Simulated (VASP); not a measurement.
## TiSi12N16 (a cell with a defect): single point with PBEsol

The system is TiSi12N16 (a cell with a defect).

```
Si N Ti
1.0
     7.66339    0.00000    0.00000
    -3.83169    6.63669    0.00000
     0.00000    0.00000    5.85228
Si N Ti
12 16 1
Direct
  0.23214 0.82246 0.37687
  0.40218 0.22963 0.12918
  0.82738 0.59609 0.12740
  0.17482 0.40767 0.37747
  0.59061 0.76667 0.37438
  0.76765 0.17080 0.12757
  0.22999 0.82599 0.87105
  0.40689 0.23002 0.62431
  0.82271 0.58893 0.62116
  0.17054 0.40109 0.87131
  0.59585 0.76724 0.86949
  0.76545 0.17427 0.62180
  0.33255 0.66507 0.37239
  0.66495 0.33164 0.12699
  0.97053 0.66271 0.37751
  0.28671 0.96528 0.12684
  0.67482 0.70740 0.12457
  0.33138 0.30288 0.38066
  0.03237 0.32298 0.12663
  0.69137 0.02643 0.37693
  0.33289 0.66529 0.87167
  0.66495 0.33156 0.62626
  0.96529 0.67354 0.87186
  0.30631 0.97031 0.62169
  0.66603 0.69357 0.61784
  0.32252 0.28908 0.87424
  0.02715 0.33374 0.62131
  0.71083 0.03151 0.87184
  0.99854 0.99807 0.99921
```

```json
{
  "Program": "VASP 6.6.1",
  "Task": "single point",
  "Functional": "PBEsol",
  "Potentials or basis": "VASP PAW PBE potentials, release 64 (Si, N, Ti_sv)",
  "Cutoff": "520 eV",
  "k mesh": "1 × 1 × 1, shifted",
  "Occupations": "fermi-dirac, width 0.01 eV",
  "Spin": "no spin polarisation"
}
```

```
Pressure               : -0.7 GPa
Largest force          : 0.249 eV/Å
Band gap on the k mesh : 0.27 eV
```

Forces on the atoms (eV/Å):
```
Si  -0.081 -0.060 -0.010
Si  -0.123  0.011  0.079
Si  -0.030 -0.109 -0.064
Si   0.053 -0.055 -0.069
Si   0.025 -0.170  0.048
Si   0.098  0.046 -0.115
Si  -0.097 -0.047  0.114
Si  -0.027  0.166 -0.050
Si  -0.049  0.056  0.069
Si   0.031  0.093  0.063
Si   0.104 -0.017 -0.082
Si   0.084  0.057  0.010
N   -0.013  0.083  0.025
N    0.081  0.053 -0.044
N    0.069  0.081  0.120
N    0.022 -0.011 -0.046
N    0.077  0.086  0.048
N    0.087 -0.012 -0.096
N   -0.069 -0.194  0.046
N    0.009  0.198  0.151
N   -0.076 -0.047  0.044
N    0.012 -0.081 -0.025
N    0.064  0.197 -0.044
N   -0.011 -0.198 -0.149
N   -0.085  0.016  0.100
N   -0.072 -0.081 -0.052
N   -0.072 -0.075 -0.123
N   -0.019  0.009  0.044
Ti   0.003  0.005  0.008
```

Stress tensor (GPa, compression positive):
```
-3.39 -0.07 -0.03
-0.07 -3.28 -0.44
-0.03 -0.44  4.48
```

Levels at points of the mesh, in eV from the valence-band top:
```
           k point  band 67  band 68  band 69  band 70  band 71  band 72  band 73  band 74
(0.25, 0.25, 0.25)    -4.21    -4.05    -0.21    -0.06     0.27     1.17     1.46     1.57
```

Wall time 5 min on 1 thread of Intel(R) Xeon(R) Processor (Emerald Rapids), on a shared host, peak memory 0.48 GiB.

Caveat: the PAW data sets were made with another functional, which shifts forces and pressure a little.
